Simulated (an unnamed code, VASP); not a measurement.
# One calculation of LaB6, two programs

```
La B
1.0
     4.09814    0.00000    0.00000
     0.00000    4.09814    0.00000
     0.00000    0.00000    4.09814
La B
1 6
Direct
  0.00000 0.00000 0.00000
  0.19992 0.50000 0.50000
  0.50000 0.19992 0.50000
  0.80008 0.50000 0.50000
  0.50000 0.80008 0.50000
  0.50000 0.50000 0.19992
  0.50000 0.50000 0.80008
```

Alike in both runs: functional LDA; k mesh 8 × 8 × 8; occupations fermi-dirac, width 0.1 eV; no spin polarisation.

The unnamed code relaxed the structure, and its values are those at the end. VASP's run is a single point on that final structure, the one shown.

|  | VASP | unnamed code |
| --- | --- | --- |
| version | VASP 6.6.1 | unnamed code |
| potentials or method | VASP PAW LDA potentials, release 64 (La, B), cutoff 520 eV | PAW plane waves |
| valence electrons in the cell | 29 | 29 |

|  | VASP | unnamed code | unnamed code less VASP |
| --- | --- | --- | --- |
| gap on the k mesh at the Fermi level (eV) | none | none | - |
| pressure (GPa) | 0.2 | 0.0 | -0.17 |
| rms of the force components (eV/Å) | 0.012 | 0.000 | -0.0122 |

LDA's correlation is that of Perdew and Zunger in VASP and of Perdew and Wang (1992) in the unnamed code. A gap of «none» marks a metal or a gap that the smearing closes.

Neither program's run includes spin-orbit coupling.

Run times:

|  | unnamed code | VASP |
| --- | --- | --- |
| wall time | 16 s | not given |
| run on | 2 threads | 1 core |
| processor | Intel Xeon Platinum 8488C (Sapphire Rapids) | AMD EPYC 7R43 (Zen 3) |
| launch command | `dft run input.yaml --threads 2 --pin off --max-ram 5632MiB --backend cpu --events-out ev --progress --plain --runs-dir out` | `mpirun -np 1 vasp_std > vasp.out` |

Each run was timed once on a host shared with other jobs, which can slow it. The unnamed code's time covers its whole relaxation, of 7 steps. The unnamed code was a development build. These times show the scale of the cost.
